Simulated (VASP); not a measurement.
# Be (P6_3/mmc) in VASP: elastic constants with PBEsol

Aim: the elastic constants of Be with PBEsol.

Everything below comes from runs of VASP 6.6.1. Logs are shortened: lines on timing, memory, paths and dates and some standing lists are left out, and cuts for length are marked.

**1. The cell of the first run**

The structure is hexagonal, space group P6_3/mmc (No. 194). Conventional cell: a = 2.242 Å, b = 2.242 Å, c = 3.543 Å, α = 90.00°, β = 90.00°, γ = 120.00°. Be (site symmetry -6m2) has 12 Be at 2.19 to 2.24 Å within 2.9 Å.

**2. Elastic constants, PBEsol**

Contents of INCAR:

```
SYSTEM = Be
PREC = Accurate
ENCUT = 600
EDIFF = 1E-8
ISMEAR = -1
SIGMA = 0.05
LREAL = .FALSE.
LASPH = .TRUE.
NELM = 60
ALGO = Normal
ISIF = 3
LWAVE = .FALSE.
LCHARG = .TRUE.
GGA = PS
NBANDS = 9
IBRION = 6
NFREE = 2
POTIM = 0.015
NSW = 1
```

Contents of KPOINTS:

```
regular mesh
0
G
  22 22 12
  0 0 0
```

Contents of POSCAR:

```
Be
1.0
    2.2416505453      0.0000000000      0.0000000000
   -1.1208252726      1.9413263186      0.0000000000
    0.0000000000      0.0000000000      3.5434701307
Be
2
Direct
    0.3333333333      0.6666666667      0.2500000000
    0.6666666667      0.3333333333      0.7500000000
```

Potentials or basis: VASP PAW PBE potentials, release 64 (Be).

Run with:

```
$ cat potpaw_PBE.64/Be/POTCAR > POTCAR
$ mpirun -np 1 vasp_std > vasp.out
```

OUTCAR:

```text
SYSTEM = Be
   PREC = Accurate
   ENCUT = 600
   EDIFF = 1E-8
   ISMEAR = -1
   LREAL = .FALSE.
   LASPH = .TRUE.
   NELM = 60
   ISIF = 3
   GGA = PS
   IBRION = 6
   NFREE = 2
   POTIM = 0.015
   NSW = 1

 ion  position               nearest neighbor table
   1  0.333  0.667  0.250-   2 2.19   2 2.19   2 2.19   2 2.19   2 2.19   2 2.19
   2  0.667  0.333  0.750-   1 2.19   1 2.19   1 2.19   1 2.19   1 2.19   1 2.19

  LATTYP: Found a hexagonal cell.
 ALAT       =     2.2416505453
 C/A-ratio  =     1.5807415380

  Lattice vectors:

 A1 = (   2.2416505453,   0.0000000000,   0.0000000000)
 A2 = (  -1.1208252726,   1.9413263186,   0.0000000000)
 A3 = (   0.0000000000,   0.0000000000,   3.5434701307)

Analysis of symmetry for initial positions (statically):
=====================================================================
 Subroutine PRICEL returns:
 Original cell was already a primitive cell.

 Routine SETGRP: Setting up the symmetry group for a
 hexagonal supercell.

 Subroutine GETGRP returns: Found 24 space group operations
 (whereof 12 operations were pure point group operations)
 out of a pool of 24 trial point group operations.

The static configuration has the point symmetry D_3d.
 The point group associated with its full space group is D_6h.

Analysis of symmetry for dynamics (positions and initial velocities):
=====================================================================
 Subroutine PRICEL returns:
 Original cell was already a primitive cell.

 Routine SETGRP: Setting up the symmetry group for a
 hexagonal supercell.

 Subroutine GETGRP returns: Found 24 space group operations
 (whereof 12 operations were pure point group operations)
 out of a pool of 24 trial point group operations.

The dynamic configuration has the point symmetry D_3d.
 The point group associated with its full space group is D_6h.
[... 632 lines left out ...]
      8      26.2499      0.00000
      9      30.1073      0.00000

 [... further k-points ...]

------------------------ aborting loop because EDIFF is reached ----------------------------------------

  FORCE on cell =-STRESS in cart. coord.  units (eV):
  Direction    XX          YY          ZZ          XY          YZ          ZX
  --------------------------------------------------------------------------------------
  -------------------------------------------------------------------------------------
  Total        0.2297154      0.2297154      0.2409104      0.0000000      0.0000000      0.0000000
  in kB       23.8674194     23.8674194     25.0305756      0.0000000      0.0000000      0.0000000
  external PRESSURE =      24.2551382 kB  Pullay stress =       0.0000000 kB
[... 17 lines left out ...]
  FREE ENERGIE OF THE ION-ELECTRON SYSTEM (eV)
  ---------------------------------------------------
  free  energy   TOTEN  =        -7.9946374463 eV

  energy  without entropy=       -7.9936511488  energy(sigma->0) =       -7.99414430

 INTERNAL STRAIN TENSORS FROM STRAINED CELLS
 ============================================

 INTERNAL STRAIN TENSOR FOR ION    1 for displacements in x,y,z  (eV/Angst):
          X           Y           Z          XY          YZ          ZX
  --------------------------------------------------------------------------------
  x    -0.00000     0.00000    -0.00000    -2.36895    -0.00000     0.00000
  y    -2.37955     2.37009     0.00000    -0.00000    -0.00001     0.00001
  z    -0.00000    -0.00000     0.00000     0.00000     0.00172    -0.00000

 INTERNAL STRAIN TENSORS FROM DISPLACED ATOMS
 ============================================

 INTERNAL STRAIN TENSOR FOR ION    1 for displacements in x,y,z  (eV/Angst):
          X           Y           Z          XY          YZ          ZX
  --------------------------------------------------------------------------------
  x    -0.00000     0.00000     0.00000    -2.33826     0.00000     0.00000
  y    -2.33826     2.33826     0.00000     0.00000     0.00000     0.00000
  z     0.00000    -0.00000    -0.00000    -0.00000    -0.00000    -0.00000

 INTERNAL STRAIN TENSOR FOR ION    2 for displacements in x,y,z  (eV/Angst):
          X           Y           Z          XY          YZ          ZX
  --------------------------------------------------------------------------------
  x     0.00000    -0.00000    -0.00000     2.33826     0.00000     0.00000
  y     2.33826    -2.33826    -0.00000    -0.00000     0.00000     0.00000
  z    -0.00000     0.00000     0.00000     0.00000     0.00000     0.00000

 Eigenvectors and eigenvalues of the dynamical matrix
 ----------------------------------------------------

   1 f  =   21.529435 THz   135.273428 2PiTHz  718.144644 cm-1    89.038548 meV
             X         Y         Z           dx          dy          dz
     -0.000000  1.294218  0.885868     0.000000   -0.000000    0.707107
      1.120825  0.647109  2.657603    -0.000000   -0.000000   -0.707107
[... 16 lines left out ...]
   5 f  =    0.000000 THz     0.000001 2PiTHz    0.000003 cm-1     0.000000 meV
             X         Y         Z           dx          dy          dz
     -0.000000  1.294218  0.885868    -0.000004    0.641693   -0.297036
      1.120825  0.647109  2.657603    -0.000004    0.641693   -0.297036

   6 f/i=    0.000000 THz     0.000002 2PiTHz    0.000010 cm-1     0.000001 meV
             X         Y         Z           dx          dy          dz
     -0.000000  1.294218  0.885868     0.000000   -0.297036   -0.641693
      1.120825  0.647109  2.657603     0.000000   -0.297036   -0.641693

--------------------------------------------------------------------------------------------------------

 ELASTIC MODULI CONTR FROM IONIC RELAXATION (kBar)
 Direction    XX          YY          ZZ          XY          YZ          ZX
 --------------------------------------------------------------------------------
 XX        -149.8305    149.8305      0.0000     -0.0000      0.0000      0.0000
 YY         149.8305   -149.8305     -0.0000     -0.0000     -0.0000     -0.0000
 ZZ           0.0000     -0.0000     -0.0000      0.0000     -0.0000     -0.0000
 XY          -0.0000     -0.0000      0.0000   -149.8305     -0.0000     -0.0000
 YZ           0.0000     -0.0000     -0.0000     -0.0000     -0.0000     -0.0000
 ZX           0.0000     -0.0000     -0.0000     -0.0000     -0.0000     -0.0000
 --------------------------------------------------------------------------------

 TOTAL ELASTIC MODULI (kBar)
 Direction    XX          YY          ZZ          XY          YZ          ZX
 --------------------------------------------------------------------------------
 XX        3382.8510    249.3682     92.7440      0.0000     -0.0000      0.0000
 YY         249.3682   3382.8510     92.7440      0.0000     -0.0000     -0.0000
 ZZ          92.7440     92.7440   4033.4462      0.0000      0.0000     -0.0000
 XY           0.0000      0.0000      0.0000   1566.7414      0.0000      0.0000
 YZ           0.0000     -0.0000      0.0000      0.0000   1693.3386      0.0000
 ZX           0.0000     -0.0000     -0.0000      0.0000      0.0000   1693.3386
 --------------------------------------------------------------------------------
```

stdout:

```text
POSCAR found type information on POSCAR Be
 POSCAR found :  1 types and       2 ions
 scaLAPACK will be used
 -----------------------------------------------------------------------------
|                                                                             |
|                                                                             |
|     You enforced a specific xc type in the INCAR file but a different       |
|     I HOPE YOU KNOW WHAT YOU ARE DOING!                                     |
[... 32 lines left out ...]
 Finite differences progress:
 bond charge predicted
 Finite differences progress:
 bond charge predicted
 Finite differences progress:
 bond charge predicted
 Finite differences progress:
 bond charge predicted
 Finite differences progress:
 bond charge predicted
 Finite differences progress:
 bond charge predicted
 Finite differences progress:
```

Run time: 20 min. Hardware: 1 thread of Oxide Virtual Turin-like, shared host; peak memory 0.53 GiB.

Results:

```
Voigt bulk modulus            : 132 GPa
Highest phonon frequency at Γ : 718 cm⁻¹
```

Phonon frequencies in cm⁻¹ (negative: imaginary):
```csv
q point,frequencies
"(0.000, 0.000, 0.000)",0 0 0 478 478 718
```

Elastic tensor in Voigt notation (GPa, in the Cartesian axes of the cell as first typed):
```
341  27  12   0   0   0
 27 341  12   0   0   0
 12  12 406   0   0   0
  0   0   0 169   0   0
  0   0   0   0 169   0
  0   0   0   0   0 157
```

Clamped-ion elastic tensor (GPa):
```
356  12  12   0   0   0
 12 356  12   0   0   0
 12  12 406   0   0   0
  0   0   0 169   0   0
  0   0   0   0 169   0
  0   0   0   0   0 172
```

Note on the elastic constants: the cell is under a pressure of 2.4 GPa, the mean of the first three numbers on the first "in kB" line of OUTCAR. That line isn't among those quoted here. By convention, VASP's IBRION = 6 tables give the curvature of the energy in logarithmic strain, while the moduli and stability follow from the slopes of stress against strain. In a stressed cell the two differ by the pressure in the nine constants of the upper-left block (C11, C12, …, C33). So 2.4 GPa was added to those nine, and the others, such as C44, are unchanged. That makes C11 341 GPa in place of 338, and the Voigt bulk modulus 132 GPa in place of 130. The table in the OUTCAR excerpt is as VASP printed it.

Caveat: the cell is under stress, which shifts elastic constants; the PAW data sets were made with another functional, which shifts forces and pressure a little.
